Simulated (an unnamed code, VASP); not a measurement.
Two plane-wave programs on MgO

File INCAR:

```
PREC = Accurate
ENCUT = 840
EDIFF = 1E-7
ISMEAR = 0
SIGMA = 0.1
LREAL = F
LASPH = T
NELM = 200
ALGO = Normal
ISIF = 3
LWAVE = F
LCHARG = F
ISPIN = 2
MAGMOM = 0 1
LORBIT = 11
GGA = PE
IBRION = 2
NSW = 90
EDIFFG = -0.04
GGA_COMPAT = F
NELMIN = 4
```

Contents of KPOINTS:

```
Automatic mesh
0
Gamma
  8 8 4
```

File POSCAR:

```
MgO
1.0
    2.2980932300      0.0000000000      0.0000000000
    0.0000000000      2.2980932300      0.0000000000
    0.0000000000      0.0000000000      3.9678927000
Mg O
1 1
Direct
    0.5000000000      0.5000000000      0.2480668500
    0.5000000000      0.5000000000      0.7936155100
```

Input for the unnamed code:

```yaml
crystal:
  lattice:
    - [2.29809323, 0.0, 0.0]
    - [0.0, 2.29809323, 0.0]
    - [0.0, 0.0, 3.9678927]
  atoms:
    - { symbol: Mg, position: [0.5, 0.5, 0.24806685] }
    - { symbol: O, position: [0.5, 0.5, 0.79361551], spin: 1.0 }
basis:
  ecutwfc: 420
kpoints:
  mp_grid: { grid: [8, 8, 4] }
hamiltonian:
  xc: pbe
scf:
  occupations: { method: gaussian, width: 0.1 }
  lower_state_search: "off"
output:
  forces: true
  stress: true
  eigenvalues: true
  populations: true
magnetization:
  spin_polarized: true
relax:
  adjacent_minimum: "off"
  f_tol: 0.04
  max_steps: 70
  cell: { stress_tol: 0.4 }
```

Alike in both runs: task relaxation of cell and atoms; functional PBE; k mesh 8 × 8 × 4; occupations gaussian, width 0.1 eV; collinear spin.

```csv
,VASP,unnamed code
version,VASP 6.6.1,unnamed code
potentials or method,"VASP PAW PBE potentials, release 64 (Mg_sv, O)","scalar-relativistic, plane waves, PAW"
plane-wave cutoff (eV),840,420
valence electrons in the cell,16,16
```

VASP gave:

| Quantity | Value |
| --- | --- |
| net moment per atom (μB) | 0.00 |
| relaxed volume (Å³/atom) | 18.59 |
| relaxed length of the cell vector where the two differ most in proportion (Å) | 3.222 |

Estimate the unnamed code's values.

net moment per atom (μB): 0.00; relaxed volume (Å³/atom): 39.07; relaxed length of the cell vector where the two differ most in proportion (Å): 4.657.

One of these differences is far larger than is usual between the two programs; its cause wasn't traced. The unnamed code's warnings: filled band counts differ across k points, seeded moment not kept.

The k mesh is coarse, so the values compare programs but aren't converged. Noted on VASP's run: the volume moved by over 15 %.

Run times:

- unnamed code: 182 s of wall time on 1 thread of an Arm Neoverse V2, started by `dft run input.yaml --threads 1 --pin off --max-ram 2048MiB --backend cpu --events-out ev --progress --plain --runs-dir out`.

Each run was timed once on a host shared with other jobs, which can slow it. The unnamed code's time covers its whole relaxation, of 33 steps. The unnamed code was a development build.
